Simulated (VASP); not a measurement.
# K (Fd-3m) in VASP: single point with LDA

Aim: the single point of K with LDA.

All numbers are computed with VASP 6.6.1; they aren't measurements. Logs are shortened: lines on timing, memory, paths and dates and some standing lists are left out, and cuts for length are marked.

## (1) The cell of the first run

It takes space group Fd-3m (No. 227, cubic). Conventional cell: a = 7.344 Å, b = 7.344 Å, c = 7.344 Å, α = 90.00°, β = 90.00°, γ = 90.00°. Within 4.2 Å of K (site symmetry -43m) lie 4 K at 3.18 Å.

This isn't the form of K at room conditions, which is bcc.

## (2) Single point, LDA (49.52 Å³/atom)

The input, POSCAR:

```
K
1.0
    0.0000000000      3.6721356766      3.6721356766
    3.6721356766      0.0000000000      3.6721356766
    3.6721356766      3.6721356766      0.0000000000
K
2
Direct
   -0.1250000000     -0.1250000000     -0.1250000000
    0.1250000000      0.1250000000      0.1250000000
```

The input, INCAR.step1:

```
PREC = Accurate
ENCUT = 400
EDIFF = 1E-6
ISMEAR = -1
SIGMA = 0.08
LREAL = False
LASPH = True
NELM = 120
ALGO = Normal
ISIF = 2
LWAVE = False
LCHARG = True
GGA = CA
NBANDS = 16
GGA_COMPAT = False
NEDOS = 2001
LORBIT = 11
```

The input, KPOINTS.step1:

```
regular mesh
0
Gamma
  9 9 9
```

The input, INCAR.step2:

```
PREC = Accurate
ENCUT = 400
EDIFF = 1E-6
ISMEAR = -5
SIGMA = 0.08
LREAL = False
LASPH = True
NELM = 120
ALGO = Normal
ISIF = 2
LWAVE = False
LCHARG = False
GGA = CA
LORBIT = 11
NBANDS = 16
NEDOS = 2001
ICHARG = 11
GGA_COMPAT = False
```

The input, KPOINTS.step2:

```
regular mesh
0
Gamma
  14 14 14
```

Potentials or basis: VASP PAW LDA potentials, release 64 (K_sv).

Launch:

```console
> cat potpaw_LDA.64/K_sv/POTCAR > POTCAR
> cp INCAR.step1 INCAR
> cp KPOINTS.step1 KPOINTS
> mpirun -np 1 vasp_std > vasp.out
> cp INCAR.step2 INCAR
> cp KPOINTS.step2 KPOINTS
> mpirun -np 1 vasp_std > vasp.out
```

OUTCAR:

```text
PREC = Accurate
   ENCUT = 400
   EDIFF = 1E-6
   ISMEAR = -5
   LREAL = False
   LASPH = True
   NELM = 120
   ISIF = 2
   GGA = CA
   LORBIT = 11
   ICHARG = 11

 ion  position               nearest neighbor table
   1  0.875  0.875  0.875-   2 3.18   2 3.18   2 3.18   2 3.18
   2  0.125  0.125  0.125-   1 3.18   1 3.18   1 3.18   1 3.18

  LATTYP: Found a face centered cubic cell.
 ALAT       =     7.3442713532

  Lattice vectors:

 A1 = (   0.0000000000,   3.6721356766,   3.6721356766)
 A2 = (   3.6721356766,   0.0000000000,   3.6721356766)
 A3 = (   3.6721356766,   3.6721356766,   0.0000000000)

Analysis of symmetry for initial positions (statically):
=====================================================================
 Subroutine PRICEL returns:
 Original cell was already a primitive cell.

 Routine SETGRP: Setting up the symmetry group for a
 face centered cubic supercell.

 Subroutine GETGRP returns: Found 48 space group operations
 (whereof 12 operations were pure point group operations)
 out of a pool of 48 trial point group operations.

The static configuration has the point symmetry D_3d.
 The point group associated with its full space group is O_h .

Analysis of symmetry for dynamics (positions and initial velocities):
=====================================================================
 Subroutine PRICEL returns:
 Original cell was already a primitive cell.

 Routine SETGRP: Setting up the symmetry group for a
 face centered cubic supercell.

 Subroutine GETGRP returns: Found 48 space group operations
 (whereof 12 operations were pure point group operations)
 out of a pool of 48 trial point group operations.

The dynamic configuration has the point symmetry D_3d.
 The point group associated with its full space group is O_h .

 Subroutine INISYM returns: Found 48 space group operations
 (whereof 12 operations are pure point group operations),
 and found     1 'primitive' translations

----------------------------------------------------------------------------------------

                                     Primitive cell

  volume of cell :      99.0344

  direct lattice vectors                    reciprocal lattice vectors
     0.000000000  3.672135677  3.672135677    -0.136160546  0.136160546  0.136160546
     3.672135677  0.000000000  3.672135677     0.136160546 -0.136160546  0.136160546
     3.672135677  3.672135677  0.000000000     0.136160546  0.136160546 -0.136160546

  length of vectors
     5.193184077  5.193184077  5.193184077     0.235836984  0.235836984  0.235836984

  position of ions in fractional coordinates (direct lattice)
     0.875000000  0.875000000  0.875000000
     0.125000000  0.125000000  0.125000000

  ion indices of the primitive-cell ions
   primitive index   ion index
                 1           1
                 2           2

----------------------------------------------------------------------------------------

 KPOINTS: regular mesh

Automatic generation of k-mesh.
 Grid dimensions read from file:
 generate k-points for:   14   14   14

 Generating k-lattice:

  Cartesian coordinates                     Fractional coordinates (reciprocal lattice)
    -0.009725753  0.009725753  0.009725753     0.071428571  0.000000000  0.000000000
     0.009725753 -0.009725753  0.009725753     0.000000000  0.071428571  0.000000000
     0.009725753  0.009725753 -0.009725753     0.000000000  0.000000000  0.071428571

  Length of vectors
     0.016845499  0.016845499  0.016845499

  Shift w.r.t. Gamma in fractional coordinates (k-lattice)
     0.000000000  0.000000000  0.000000000

 TETIRR: Found    389 inequivalent tetrahedra from    16464

 Subroutine IBZKPT returns following result:
 ===========================================

 Found    104 irreducible k-points:

 Following reciprocal coordinates:
            Coordinates               Weight
  0.000000  0.000000  0.000000      1.000000
  0.071429  0.000000  0.000000      8.000000
  0.142857  0.000000  0.000000      8.000000
  0.214286  0.000000  0.000000      8.000000
  0.285714  0.000000  0.000000      8.000000
  0.357143  0.000000  0.000000      8.000000
[... 16 lines left out ...]
  0.214286  0.142857  0.000000     24.000000
  0.285714  0.142857  0.000000     24.000000
 [... further k-points ...]
   k-points           NKPTS =    104   k-points in BZ     NKDIM =    104   number of bands    NBANDS=     16
   number of dos      NEDOS =   2001   number of ions     NIONS =      2
   total plane-waves  NPLWV =  46656
   dimension x,y,z NGX =    36 NGY =   36 NGZ =   36
   dimension x,y,z NGXF=    72 NGYF=   72 NGZF=   72
   ions per type =               2
   NGX,Y,Z   is equivalent  to a cutoff of  11.52, 11.52, 11.52 a.u.
   NGXF,Y,Z  is equivalent  to a cutoff of  23.05, 23.05, 23.05 a.u.
 SYSTEM =  unknown system
   PREC   = accura    normal or accurate (medium, high low for compatibility)
   ISTART =      0    job   : 0-new  1-cont  2-samecut
   ICHARG =     11    charge: 1-file 2-atom 10-const
   ISPIN  =      1    spin polarized calculation?
   LNONCOLLINEAR =      F non collinear calculations
   LSORBIT =      F    spin-orbit coupling
   LASPH  =      T    aspherical Exc in radial PAW
   ENCUT  =  400.0 eV  29.40 Ry    5.42 a.u.   8.47  8.47  8.47*2*pi/ulx,y,z
   NELM   =    120;   NELMIN=  2; NELMDL=  0     # of ELM steps
   EDIFF  = 0.1E-05   stopping-criterion for ELM
   LREAL  =      F    real-space projection
   EDIFFG = 0.1E-04   stopping-criterion for IOM
   NSW    =      0    number of steps for IOM
   IBRION =     -1    ionic relax: 0-MD 1-quasi-New 2-CG
   NFREE  =      0    steps in history (QN), initial steepest desc. (CG)
   ISIF   =      2    stress and relaxation
   ISYM   =      2    0-nonsym 1-usesym 2-fastsym
   POTIM  = 0.5000    time-step for ionic-motion
   TEBEG  =    0.0;   TEEND  =   0.0 temperature during run
   PSTRESS=    0.0 pullay stress
   NELECT =      18.0000    total number of electrons
   NUPDOWN=      -1.0000    fix difference up-down
   EMIN   =  10.00;   EMAX   =-10.00  energy-range for DOS
   EFERMI =   0.00;   METHOD = LEGACY
   ISMEAR =    -5;   SIGMA  =   0.08  broadening in eV -4-tet -1-fermi 0-gaus
   EFERMI_NEDOS =   21; number of points for ismear=-14 and -15
   IALGO  =     38    algorithm
   IMIX   =      4    mixing-type and parameters
     AMIX     =   0.40;   BMIX     =  1.00
     AMIX_MAG =   1.60;   BMIX_MAG =  1.00
  volume/ion in A,a.u.               =      49.52       334.16
  Fermi-wavevector in a.u.,A,eV,Ry     =   0.927336  1.752410 11.700349  0.859951
  Thomas-Fermi vector in A             =   2.053394
   LORBIT       =     11    0 simple, 1 ext, 2 COOP (PROOUT), +10 PAW based schemes
   GGA     = CA    functional components
   LHFCALC =     F    Hartree Fock is set to
   AEXX    =    0.0000 exact exchange contribution
   IVDW    =     0    specifies the selected vdW correction
   LEPSILON=     F    determine dielectric tensor
   LRPA    =     F    only Hartree local field effects (RPA)
 non-spin polarized calculation
 Fermi weights with tetrahedron method with Bloechl corrections
  energy-cutoff  :      400.00
  volume of cell :       99.03
 maximum number of plane-waves:      1823
 NGX is ok and might be reduce to    36

 number of electron      17.9999995 magnetization

 Free energy of the ion-electron system (eV)
  ---------------------------------------------------
  ext. energy  EPLUGINS =         0.00000000
  ---------------------------------------------------
  free energy    TOTEN  =        -1.20040287 eV

  energy without entropy =       -1.20040287  energy(sigma->0) =       -1.20040287

 E-fermi :   0.8020     XC(G=0):  -6.9654

 val. band max:        0.8560671483   @ k =  -0.4286   0.5000   0.0714
 cond. band min:       0.7533826878   @ k =  -0.4286   0.2143   0.0714
 fundamental gap:     -0.1026844605
 Fermi energy:         0.8020076155

 k-point     1 :       0.0000    0.0000    0.0000
  band No.  band energies     occupation
      1     -31.8624      2.00000
      2     -31.5861      2.00000
      3     -15.7219      2.00000
      4     -15.7219      2.00000
      5     -15.7219      2.00000
      6     -15.2175      2.00000
[... 8 lines left out ...]
     15       4.3531      0.00000
     16       4.3531      0.00000

 k-point     2 :       0.0714    0.0000    0.0000
  band No.  band energies     occupation
      1     -31.8598      2.00000
      2     -31.5887      2.00000
      3     -15.7258      2.00000
      4     -15.7258      2.00000
      5     -15.7232      2.00000
      6     -15.2176      2.00000
[... 8 lines left out ...]
     15       4.2133      0.00000
     16       4.3524      0.00000

 k-point     3 :       0.1429    0.0000    0.0000
  band No.  band energies     occupation
      1     -31.8524      2.00000
      2     -31.5963      2.00000
      3     -15.7365      2.00000
      4     -15.7365      2.00000
      5     -15.7268      2.00000
      6     -15.2177      2.00000
[... 8 lines left out ...]
     15       3.9423      0.00000
     16       4.3564      0.00000

 k-point     4 :       0.2143    0.0000    0.0000
  band No.  band energies     occupation
      1     -31.8408      2.00000
      2     -31.6082      2.00000
      3     -15.7511      2.00000
      4     -15.7511      2.00000
      5     -15.7326      2.00000
      6     -15.2172      2.00000
[... 8 lines left out ...]
     15       4.1160      0.00000
     16       4.4124      0.00000
[... 324 lines left out ...]
 k-point    22 :       0.1429    0.1429    0.0000
  band No.  band energies     occupation
      1     -31.8489      2.00000
      2     -31.5999      2.00000
      3     -15.7539      2.00000
      4     -15.7539      2.00000
      5     -15.6990      2.00000
      6     -15.2470      2.00000
[... 8 lines left out ...]
     15       3.9008      0.00000
     16       4.3177      0.00000

 k-point    23 :       0.2143    0.1429    0.0000
  band No.  band energies     occupation
      1     -31.8400      2.00000
      2     -31.6090      2.00000
      3     -15.7698      2.00000
      4     -15.7690      2.00000
      5     -15.6897      2.00000
      6     -15.2594      2.00000
[... 8 lines left out ...]
     15       4.0320      0.00000
     16       4.3120      0.00000

 k-point    24 :       0.2857    0.1429    0.0000
  band No.  band energies     occupation
      1     -31.8274      2.00000
      2     -31.6219      2.00000
      3     -15.7890      2.00000
      4     -15.7843      2.00000
      5     -15.6837      2.00000
      6     -15.2684      2.00000
[... 8 lines left out ...]
     15       4.1606      0.00000
     16       4.3735      0.00000

 [... further k-points ...]

------------------------ aborting loop because EDIFF is reached ----------------------------------------

  FORCE on cell =-STRESS in cart. coord.  units (eV):
  Direction    XX          YY          ZZ          XY          YZ          ZX
  --------------------------------------------------------------------------------------
  -------------------------------------------------------------------------------------
  Total        1.5746070      1.5746070      1.5746070     -0.0000000     -0.0000000      0.0000000
  in kB       25.4739685     25.4739685     25.4739685     -0.0000000     -0.0000000      0.0000000
  external PRESSURE =      25.4739685 kB  Pullay stress =       0.0000000 kB

 VOLUME and BASIS-vectors are now :
 -----------------------------------------------------------------------------
  energy-cutoff  :      400.00
  volume of cell :       99.03
      direct lattice vectors                 reciprocal lattice vectors
     0.000000000  3.672135677  3.672135677    -0.136160546  0.136160546  0.136160546
     3.672135677  0.000000000  3.672135677     0.136160546 -0.136160546  0.136160546
     3.672135677  3.672135677  0.000000000     0.136160546  0.136160546 -0.136160546

 POSITION                                       TOTAL-FORCE (eV/Angst)
 -----------------------------------------------------------------------------------
      6.42624      6.42624      6.42624        -0.000000     -0.000000     -0.000000
      0.91803      0.91803      0.91803         0.000000      0.000000      0.000000
 -----------------------------------------------------------------------------------
    total drift:                                0.000000      0.000000      0.000000

  FREE ENERGIE OF THE ION-ELECTRON SYSTEM (eV)
  ---------------------------------------------------
  free  energy   TOTEN  =        -1.2004028667 eV

  energy  without entropy=       -1.2004028667  energy(sigma->0) =       -1.20040287

 total charge

# of ion       s       p       d       tot
------------------------------------------
    1        1.995   5.539   0.021   7.555
    2        1.995   5.539   0.021   7.555
--------------------------------------------------
tot          3.990  11.078   0.042  15.110
```

It took 81 s on 1 thread of Intel Xeon (Emerald Rapids), shared host; peak memory 0.21 GiB.

Results:

| Property | Result |
| --- | --- |
| Valence electrons inside the program's atomic spheres | K 7.55 |
